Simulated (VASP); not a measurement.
# Al16N15 (a cell with a defect) in VASP: single point with PBE

Aim: the single point of Al16N15 (a cell with a defect) with PBE.

All numbers are computed with VASP 6.6.1; they aren't measurements. Logs are shortened: lines on timing, memory, paths and dates and some standing lists are left out, and cuts for length are marked.

### Step 1. The cell of the first run

The cell holds a defect, 31 atoms: a = 7.627 Å, b = 7.627 Å, c = 7.627 Å, α = 109.47°, β = 109.47°, γ = 109.47°.

### Step 2. Single point, PBE, collinear spin (atoms taken out, then relaxed in part)

INCAR reads:

```
SYSTEM = Al16N15
PREC     = Accurate       ! precision mode
ENCUT    = 520            ! plane-wave cutoff, eV
EDIFF    = 1E-7           ! SCF threshold, eV
ISMEAR   = 0              ! smearing method
SIGMA    = 0.01           ! smearing width, eV
LREAL    = Auto         
LASPH    = .TRUE.         ! aspherical terms in the spheres
NELM     = 150            ! most SCF steps
ALGO     = Normal         ! electronic algorithm
ISIF     = 2              ! what is computed and relaxed
LWAVE    = .FALSE.        ! write WAVECAR
LCHARG   = .FALSE.        ! write CHGCAR
ISPIN    = 2              ! spin polarisation
MAGMOM   = 0.25 0 0 0.25 0 0.25 0 0 0 0 0 0 0.25 0 0 0 0 0 0 0 0 0 0 0 0 0 0 0 0 0 0 ! initial moments
LORBIT   = 11             ! projections on sites
GGA      = PE             ! functional
NBANDS   = 86             ! bands
```

KPOINTS reads:

```
Automatic mesh
0
Gamma
  2 2 2
  0.5 0.5 0.5
```

POSCAR reads:

```
Al16N15
1.0
   -4.4031742015      4.4031742015     -4.4031742015
    4.4031742015     -4.4031742015     -4.4031742015
   -4.4031742015     -4.4031742015      4.4031742015
Al N
16 15
Direct
    0.4972189639      0.2486330878      0.2473150212
    0.2520176345      0.2509424644      0.5006498185
   -0.0008358522      0.2487627792      0.7492585783
    0.7516077795     -0.0000360475      0.2530140808
    0.7505520694      0.2509449939      0.0021132851
    0.5029205997     -0.0000348590      0.5017097878
    0.2497771294     -0.0000372006      0.7510847097
    0.0010385683      0.7489818172      0.2496712834
    1.0009873547      0.9999635825      0.9998732263
    0.7503625029      0.7511655559      0.5004583187
    0.4995697803      0.7489795198      0.7511304748
    0.2495878496      0.5014274779      0.2506672276
    0.2485477904      0.7512932455     -0.0013573684
   -0.0008955656      0.4984966645      0.4982237841
    0.7481265861      0.4985021061      0.7492038451
    0.5005714560      0.5014292929     -0.0003122774
    0.2513598022     -0.0000377837      0.4993679338
    0.0000686549     -0.0000373438      0.7501710264
    0.7505267588      0.7492992719      0.2502426268
    0.7492692938     -0.0000377724      0.0014640836
    0.5001445054      0.7492988388      0.5006256430
    0.2496084901      0.7495727826      0.7490341109
    0.0000694422      0.4999604156      0.2501637843
   -0.0010567867      0.7495735421     -0.0002918674
    0.7487770443      0.4978696619      0.4988741330
    0.5000708957      0.4999630315      0.7501682471
    0.2493330507      0.2503481104      0.2500962164
    0.2508679873      0.5020543820      0.0009654907
    0.0011926154      0.2506271625      0.5009071120
    0.7508062238      0.2506242791      0.7512898777
    0.4999975660      0.2503489197     -0.0005717246
```

Potentials or basis: VASP PAW PBE potentials, release 64 (Al, N).

Launch:

```
> cat potpaw_PBE.64/Al/POTCAR potpaw_PBE.64/N/POTCAR > POTCAR
> mpirun -np 1 vasp_std > vasp.out
```

OUTCAR:

```text
SYSTEM = Al16N15
   PREC = Accurate
   ENCUT = 520
   EDIFF = 1E-7
   ISMEAR = 0
   LREAL = Auto
   LASPH = .TRUE.
   NELM = 150
   ISIF = 2
   ISPIN = 2
   LORBIT = 11
   GGA = PE

 ion  position               nearest neighbor table
   1  0.497  0.249  0.247-  27 1.90  31 1.90  25 1.91   7 3.09   9 3.09  13 3.10   5 3.10   2 3.10
                            16 3.12  12 3.12  14 3.13  15 3.13  10 3.13   4 3.13   6 3.13
   2  0.252  0.251  0.501-  26 1.90  27 1.90  17 1.91  29 1.91  15 3.09  11 3.10   1 3.10  16 3.11
                             4 3.12  14 3.12  12 3.12   9 3.12   7 3.12   3 3.12   6 3.13   8 3.13
   3  0.999  0.249  0.749-  18 1.90  29 1.90  30 1.90  28 1.92   6 3.09   4 3.09  10 3.10   7 3.11
                             9 3.11  14 3.12  15 3.12  16 3.12  12 3.12   2 3.12   5 3.12  13 3.13
   4  0.752  1.000  0.253-  29 1.90  19 1.90  20 1.91  10 3.09   3 3.09   6 3.10  14 3.10  16 3.10
                             2 3.12   8 3.12   5 3.13  11 3.13   9 3.13   1 3.13  13 3.13
   5  0.751  0.251  0.002-  23 1.90  31 1.90  20 1.91  30 1.91  14 3.09   8 3.10   1 3.10  12 3.11
                             6 3.12  16 3.12  15 3.12   7 3.12   9 3.12   3 3.12   4 3.13  11 3.13
   6  0.503  1.000  0.502-  30 1.90  21 1.90  17 1.91  10 3.09   3 3.09   4 3.10  15 3.10  12 3.10
                             5 3.12  11 3.12   2 3.13   8 3.13   7 3.13   1 3.13  13 3.13
   7  0.250  1.000  0.751-  18 1.90  31 1.90  22 1.90  17 1.92  13 3.09   1 3.09   9 3.10   3 3.11
                            10 3.11   5 3.12  11 3.12   8 3.12   2 3.12  14 3.12  16 3.12   6 3.13
   8  0.001  0.749  0.250-  23 1.90  24 1.90  17 1.91  19 1.91  12 3.09   5 3.10  13 3.10  14 3.11
                             4 3.12  16 3.12  15 3.12   9 3.12   7 3.12  10 3.12   6 3.13   2 3.13
   9  0.001  1.000  1.000-  18 1.90  27 1.90  24 1.90  20 1.92  13 3.09   1 3.09   7 3.10   3 3.11
[... 16 lines left out ...]
  18  0.000  1.000  0.750-   9 1.90   7 1.90  10 1.90   3 1.90
  19  0.751  0.749  0.250-   4 1.90  16 1.90  10 1.90   8 1.91
  20  0.749  1.000  0.001-  11 1.91   5 1.91   4 1.91   9 1.92
  21  0.500  0.749  0.501-   6 1.90  12 1.90  10 1.90  11 1.91
  22  0.250  0.750  0.749-  13 1.90  11 1.90   7 1.90  14 1.91
  23  0.000  0.500  0.250-   5 1.90  12 1.90   8 1.90  14 1.90
  24  0.999  0.750  1.000-  13 1.90   8 1.90   9 1.90  15 1.91
  25  0.749  0.498  0.499-  14 1.91  15 1.91   1 1.91  10 1.92
  26  0.500  0.500  0.750-  11 1.90  16 1.90   2 1.90  15 1.90
  27  0.249  0.250  0.250-   1 1.90   2 1.90   9 1.90  12 1.91
  28  0.251  0.502  0.001-  12 1.91  16 1.91  13 1.91   3 1.92
  29  0.001  0.251  0.501-   4 1.90  14 1.90   3 1.90   2 1.91
  30  0.751  0.251  0.751-   6 1.90  15 1.90   3 1.90   5 1.91
  31  0.500  0.250  0.999-   1 1.90   5 1.90   7 1.90  16 1.91

  LATTYP: Found a body centered cubic cell.
 ALAT       =     8.8063484030

  Lattice vectors:

 A1 = (  -4.4031742015,   4.4031742015,  -4.4031742015)
 A2 = (   4.4031742015,  -4.4031742015,  -4.4031742015)
 A3 = (  -4.4031742015,  -4.4031742015,   4.4031742015)

Analysis of symmetry for initial positions (statically):
=====================================================================
 Subroutine PRICEL returns:
 Original cell was already a primitive cell.

 Routine SETGRP: Setting up the symmetry group for a
 body centered cubic supercell.

 Subroutine GETGRP returns: Found  2 space group operations
 (whereof  1 operations were pure point group operations)
 out of a pool of 48 trial point group operations.

The static configuration has the point symmetry C_1 .
 The point group associated with its full space group is C_1h.

Analysis of symmetry for dynamics (positions and initial velocities):
=====================================================================
 Subroutine PRICEL returns:
 Original cell was already a primitive cell.

 Routine SETGRP: Setting up the symmetry group for a
 body centered cubic supercell.

 Subroutine GETGRP returns: Found  2 space group operations
 (whereof  1 operations were pure point group operations)
 out of a pool of 48 trial point group operations.

The dynamic configuration has the point symmetry C_1 .
 The point group associated with its full space group is C_1h.

Analysis of structural, dynamic, and magnetic symmetry:
=====================================================================
 Subroutine PRICEL returns:
 Original cell was already a primitive cell.

 Routine SETGRP: Setting up the symmetry group for a
 body centered cubic supercell.

 Subroutine GETGRP returns: Found  2 space group operations
 (whereof  1 operations were pure point group operations)
 out of a pool of 48 trial point group operations.

The overall configuration has the point symmetry C_1 .
 The point group associated with its full space group is C_1h.

 Subroutine INISYM returns: Found  2 space group operations
[... 130 lines left out ...]
   LASPH  =      T    aspherical Exc in radial PAW
   ENCUT  =  520.0 eV  38.22 Ry    6.18 a.u.  14.18 14.18 14.18*2*pi/ulx,y,z
   NELM   =    150;   NELMIN=  2; NELMDL= -5     # of ELM steps
   EDIFF  = 0.1E-06   stopping-criterion for ELM
   LREAL  =      T    real-space projection
   EDIFFG = 0.1E-05   stopping-criterion for IOM
   NSW    =      0    number of steps for IOM
   IBRION =     -1    ionic relax: 0-MD 1-quasi-New 2-CG
   NFREE  =      0    steps in history (QN), initial steepest desc. (CG)
   ISIF   =      2    stress and relaxation
   ISYM   =      2    0-nonsym 1-usesym 2-fastsym
   POTIM  = 0.5000    time-step for ionic-motion
   TEBEG  =    0.0;   TEEND  =   0.0 temperature during run
   PSTRESS=    0.0 pullay stress
   NELECT =     123.0000    total number of electrons
   NUPDOWN=      -1.0000    fix difference up-down
   EMIN   =  10.00;   EMAX   =-10.00  energy-range for DOS
   EFERMI =   0.00;   METHOD = LEGACY
   ISMEAR =     0;   SIGMA  =   0.01  broadening in eV -4-tet -1-fermi 0-gaus
   EFERMI_NEDOS =   21; number of points for ismear=-14 and -15
   IALGO  =     38    algorithm
   IMIX   =      4    mixing-type and parameters
     AMIX     =   0.40;   BMIX     =  1.00
     AMIX_MAG =   1.60;   BMIX_MAG =  1.00
  volume/ion in A,a.u.               =      11.02        74.33
  Fermi-wavevector in a.u.,A,eV,Ry     =   1.164816  2.201183 18.460335  1.356796
  Thomas-Fermi vector in A             =   2.301349
   LORBIT       =     11    0 simple, 1 ext, 2 COOP (PROOUT), +10 PAW based schemes
   GGA     = PE    functional components
   LHFCALC =     F    Hartree Fock is set to
   AEXX    =    0.0000 exact exchange contribution
   IVDW    =     0    specifies the selected vdW correction
   LEPSILON=     F    determine dielectric tensor
   LRPA    =     F    only Hartree local field effects (RPA)
 spin polarized calculation
 Gauss-broadening in eV      SIGMA  =   0.01
  energy-cutoff  :      520.00
  volume of cell :      341.47
 maximum number of plane-waves:      9184
 NGX is ok and might be reduce to    60

 number of electron     122.9999976 magnetization       0.4999790

 Free energy of the ion-electron system (eV)
  ---------------------------------------------------
  ext. energy  EPLUGINS =         0.00000000
  ---------------------------------------------------
  free energy    TOTEN  =      -223.64227549 eV

  energy without entropy =     -223.64227549  energy(sigma->0) =     -223.64227549

 E-fermi :   9.1040     XC(G=0): -10.7464

 val. band max:        8.9970424175   @ k =   0.2500  -0.2500   0.2500
 cond. band min:       9.1997621414   @ k =  -0.2500   0.2500   0.2500
 fundamental gap:      0.2027197240
 Fermi energy:         9.1040119475

 spin component 1

 k-point     1 :       0.2500    0.2500    0.2500
  band No.  band energies     occupation
      1      -8.4476      1.00000
      2      -8.4476      1.00000
      3      -8.4411      1.00000
      4      -8.1816      1.00000
      5      -7.0630      1.00000
      6      -7.0627      1.00000
[... 217 lines left out ...]
     72      12.1834      0.00000
     73      12.2602      0.00000
 Fermi energy:         9.1040119475

 spin component 2

 k-point     1 :       0.2500    0.2500    0.2500
  band No.  band energies     occupation
      1      -8.4370      1.00000
      2      -8.4369      1.00000
      3      -8.4308      1.00000
      4      -8.1699      1.00000
      5      -7.0576      1.00000
      6      -7.0573      1.00000
[... 217 lines left out ...]
     72      12.2738      0.00000
     73      12.3386      0.00000
 [bands above 73 left out]

------------------------ aborting loop because EDIFF is reached ----------------------------------------

  FORCE on cell =-STRESS in cart. coord.  units (eV):
  Direction    XX          YY          ZZ          XY          YZ          ZX
  --------------------------------------------------------------------------------------
  -------------------------------------------------------------------------------------
  Total       -0.4170428     -1.1562027     -1.1562027      0.0011554     -0.0006960     -0.0011553
  in kB       -1.9567420     -5.4248402     -5.4248402      0.0054209     -0.0032658     -0.0054207
  external PRESSURE =      -4.2688075 kB  Pullay stress =       0.0000000 kB

 VOLUME and BASIS-vectors are now :
 -----------------------------------------------------------------------------
  energy-cutoff  :      520.00
  volume of cell :      341.47
      direct lattice vectors                 reciprocal lattice vectors
    -4.403174201  4.403174201 -4.403174201    -0.113554444  0.000000000 -0.113554444
     4.403174201 -4.403174201 -4.403174201     0.000000000 -0.113554444 -0.113554444
    -4.403174201 -4.403174201  4.403174201    -0.113554444 -0.113554444  0.000000000

 POSITION                                       TOTAL-FORCE (eV/Angst)
 -----------------------------------------------------------------------------------
     -2.18354      0.00560     -2.19515         0.007006     -0.006832     -0.006909
     -2.20918     -2.19971     -0.01017         0.001394      0.001108     -0.001525
     -6.60326      0.00503     -2.19572         0.002672      0.001316      0.002008
     -0.02051     -2.20762     -6.59841        -0.009853      0.005064     -0.005064
     -2.20916      2.19055     -4.40046         0.000669     -0.001166      0.002272
     -0.02054     -4.39769     -4.40835        -0.008875     -0.006047      0.006047
[... 23 lines left out ...]
     -5.51045     -1.10567     -1.10141        -0.001582     -0.002055     -0.005430
     -5.49990     -3.30141      1.09675         0.001628      0.004991     -0.001398
 -----------------------------------------------------------------------------------
    total drift:                               -0.006400     -0.045446     -0.042355

  FREE ENERGIE OF THE ION-ELECTRON SYSTEM (eV)
  ---------------------------------------------------
  free  energy   TOTEN  =      -223.6422754864 eV

  energy  without entropy=     -223.6422754864  energy(sigma->0) =     -223.64227549

 total charge

# of ion       s       p       d       tot
------------------------------------------
    1        0.375   0.404   0.000   0.779
    2        0.366   0.433   0.000   0.799
    3        0.365   0.431   0.000   0.796
    4        0.375   0.404   0.000   0.779
    5        0.366   0.433   0.000   0.799
    6        0.375   0.404   0.000   0.779
[... 23 lines left out ...]
   30        1.228   2.610   0.000   3.837
   31        1.228   2.610   0.000   3.837
--------------------------------------------------
tot         24.286  45.967   0.000  70.253

 magnetization (x)

# of ion       s       p       d       tot
------------------------------------------
    1        0.005   0.008   0.000   0.012
    2        0.000   0.001   0.000   0.002
    3        0.001   0.002   0.000   0.003
    4        0.005   0.008   0.000   0.012
    5        0.000   0.001   0.000   0.002
    6        0.005   0.008   0.000   0.012
[... 23 lines left out ...]
   30        0.001   0.000   0.000   0.002
   31        0.001   0.000   0.000   0.002
--------------------------------------------------
tot          0.051   0.064   0.000   0.116
```

Run time: 4.4 min. Hardware: 1 thread of Intel Xeon 6975P-C (Granite Rapids), shared host; peak memory 0.68 GiB.

Results:

- Free energy: -223.6423 eV
- Pressure: -0.4 GPa
- Largest force: 0.012 eV/Å
- Net moment: 0.50 μB per cell
- Valence electrons inside the program's atomic spheres: Al 0.78, 0.80 (each value once); N 3.83, 3.85, 3.84 (each value once)

Forces on the atoms (eV/Å):
```
Al   0.007 -0.007 -0.007
Al   0.001  0.001 -0.002
Al   0.003  0.001  0.002
Al  -0.010  0.005 -0.005
Al   0.001 -0.001  0.002
Al  -0.009 -0.006  0.006
Al  -0.002 -0.001  0.001
Al   0.001  0.002 -0.001
Al  -0.003  0.001 -0.001
Al   0.003 -0.002 -0.001
Al   0.001 -0.002  0.001
Al  -0.001 -0.003 -0.002
Al   0.007  0.007  0.007
Al   0.000  0.003  0.001
Al  -0.001  0.002  0.003
Al   0.000 -0.001 -0.003
N    0.005 -0.002  0.002
N    0.000  0.000  0.000
N   -0.002  0.002  0.005
N    0.006  0.003 -0.003
N   -0.002  0.005  0.002
N    0.002  0.001 -0.005
N    0.000  0.000  0.000
N    0.002 -0.005  0.001
N   -0.005 -0.001 -0.002
N    0.000  0.000  0.000
N    0.002 -0.001  0.005
N   -0.005  0.002  0.001
N   -0.002 -0.005 -0.002
N   -0.002 -0.002 -0.005
N    0.002  0.005 -0.001
```

Levels at points of the mesh, in eV from the Fermi level:
Spin up:
```csv
k point,band 58,band 59,band 60,band 61,band 62,band 63,band 64,band 65,band 66,band 67
"(0.25, 0.25, 0.25)",-3.79,-3.79,-3.79,-3.35,0.40,0.41,0.41,2.20,2.21,2.27
```
Spin down:
| k point | band 59 | band 60 | band 61 | band 62 | band 63 | band 64 |
| --- | --- | --- | --- | --- | --- | --- |
| (0.25, 0.25, 0.25) | -3.79 | -3.79 | -3.26 | 0.40 | 0.66 | 0.66 |

Caveat: the k points lie up to 0.50 Å⁻¹ apart; the cell differs from its parent crystal (atoms taken out, then relaxed in part).
